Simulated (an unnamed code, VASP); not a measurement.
# TiGe in VASP and in the unnamed code

The input INCAR:

```
PREC = Accurate
ENCUT = 600
EDIFF = 1E-7
ISMEAR = 0
SIGMA = 0.1
LREAL = False
LASPH = True
NELM = 80
ALGO = Normal
ISIF = 3
LWAVE = False
LCHARG = False
GGA = PE
IBRION = 2
NSW = 100
EDIFFG = -0.05
```

File KPOINTS:

```
Automatic mesh
0
Gamma
  6 6 6
```

POSCAR

```
TiGe
1.0
    0.0000000000      2.7404487041      2.7404487041
    2.7404487041      0.0000000000      2.7404487041
    2.7404487041      2.7404487041      0.0000000000
Ti Ge
1 1
Direct
    0.0000000000      0.0000000000      0.0000000000
    0.2500000000      0.2500000000      0.2500000000
```

Input for the unnamed code:

```yaml
crystal:
  lattice:
    - [0.0, 2.7404487041, 2.7404487041]
    - [2.7404487041, 0.0, 2.7404487041]
    - [2.7404487041, 2.7404487041, 0.0]
  atoms:
    - { symbol: Ti, position: [0.0, 0.0, 0.0] }
    - { symbol: Ge, position: [0.25, 0.25, 0.25] }
basis:
  ecutwfc: 420
kpoints:
  mp_grid: { grid: [6, 6, 6] }
hamiltonian:
  xc: pbe
scf:
  occupations: { method: gaussian, width: 0.1 }
output:
  forces: true
  stress: true
  eigenvalues: true
relax:
  adjacent_minimum: "off"
  f_tol: 0.05
  max_steps: 80
  cell: { stress_tol: 0.5 }
```

Alike in both runs: task relaxation of cell and atoms; functional PBE; k mesh 6 × 6 × 6; occupations gaussian, width 0.1 eV; no spin polarisation.

|  | VASP | unnamed code |
| --- | --- | --- |
| version | VASP 6.6.1 | unnamed code |
| potentials or method | VASP PAW PBE potentials, release 64 (Ti_sv, Ge_d), cutoff 600 eV | scalar-relativistic, plane waves, PAW |
| valence electrons in the cell | 26 | 26 |

```csv
,VASP,unnamed code,unnamed code less VASP
"gap on the k mesh at the Fermi level, each at its own relaxed structure (eV)",0.25,0.24,-0.006
relaxed volume (Å³/atom),24.95,24.86,-0.098
relaxed cell length with the largest relative difference (Å),4.133,4.127,-0.0054
```

Noted on VASP's run: the volume moved by over 15 %.

Cost of the runs:

- unnamed code: 18 s of wall time on 1 thread of an AMD EPYC (Zen 3), started by `dft run input.yaml --threads 1 --pin off --max-ram 2560MiB --backend cpu --events-out ev --progress --plain --runs-dir out`.

Each run was timed once on a host shared with other jobs, which can slow it. The unnamed code's time covers its whole relaxation, of 5 steps. The unnamed code was a development build. These times show the scale of the cost.
